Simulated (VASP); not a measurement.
Input of a VASP 6.6.1 run:

File INCAR:

```
SYSTEM = Sc2BSb3
PREC     = Accurate       ! precision mode
ENCUT    = 600            ! plane-wave cutoff, eV
EDIFF    = 1E-6           ! SCF threshold, eV
ISMEAR   = 0              ! smearing method
SIGMA    = 0.2            ! smearing width, eV
LREAL    = .False.        ! projectors in reciprocal space
LASPH    = .True.         ! aspherical terms in the spheres
NELM     = 80             ! most SCF steps
ALGO     = Normal         ! electronic algorithm
ISIF     = 3              ! what is computed and relaxed
LWAVE    = .False.        ! write WAVECAR
LCHARG   = .False.        ! write CHGCAR
GGA      = PE             ! functional
IBRION   = 2              ! ionic algorithm
NSW      = 36             ! ionic steps
EDIFFG   = -0.08          ! ionic threshold
```

KPOINTS

```
Automatic mesh
0
Gamma
  3 3 3
  0 0 0
```

File POSCAR:

```
Sc2BSb3
1.0
    6.0800000000     -3.4950000000      0.0000000000
    6.0800000000      3.4950000000      0.0000000000
    0.0000000000      0.0000000000      6.0400000000
Sc B Sb
4 2 6
Direct
    0.8290000000      0.5190000000      0.5000000000
    0.5190000000      0.8290000000      0.0000000000
    0.1710000000      0.4810000000      0.0000000000
    0.4810000000      0.1710000000      0.5000000000
    0.1700000000      0.8300000000      0.4900000000
    0.8300000000      0.1700000000      0.9900000000
    0.1630000000      0.5470000000      0.4110000000
    0.4530000000      0.8370000000      0.4110000000
    0.8860000000      0.1140000000      0.3550000000
    0.5470000000      0.1630000000      0.9110000000
    0.8370000000      0.4530000000      0.9110000000
    0.1140000000      0.8860000000      0.8550000000
```

Potentials or basis: VASP PAW PBE potentials, release 64 (Sc_sv, B, Sb).

Command:

```bash
$ cat potpaw_PBE.64/Sc_sv/POTCAR potpaw_PBE.64/B/POTCAR potpaw_PBE.64/Sb/POTCAR > POTCAR
$ mpirun -np 1 vasp_std > vasp.out
```

(1) What does it give for the band gap on the k mesh?

(2) Predict the relaxed volume.

## Answers

(1) 0.01 eV (least direct gap 0.05 eV).

(2) 26.80 Å³/atom.

Caveat: the volume moved by over 15 % at a fixed basis, so the end points are rough; the smearing spreads over this small gap; semilocal functionals underestimate gaps, and a narrow one can read as zero; spin-orbit coupling is left out, which moves the levels of the heavy elements.

Time and hardware: the PBE cell relaxation behind this (12 atoms in its input) took 25 min (wall time) on one MPI rank of Intel Xeon 6975P-C (Granite Rapids). The host was shared with other jobs, which can slow a run.
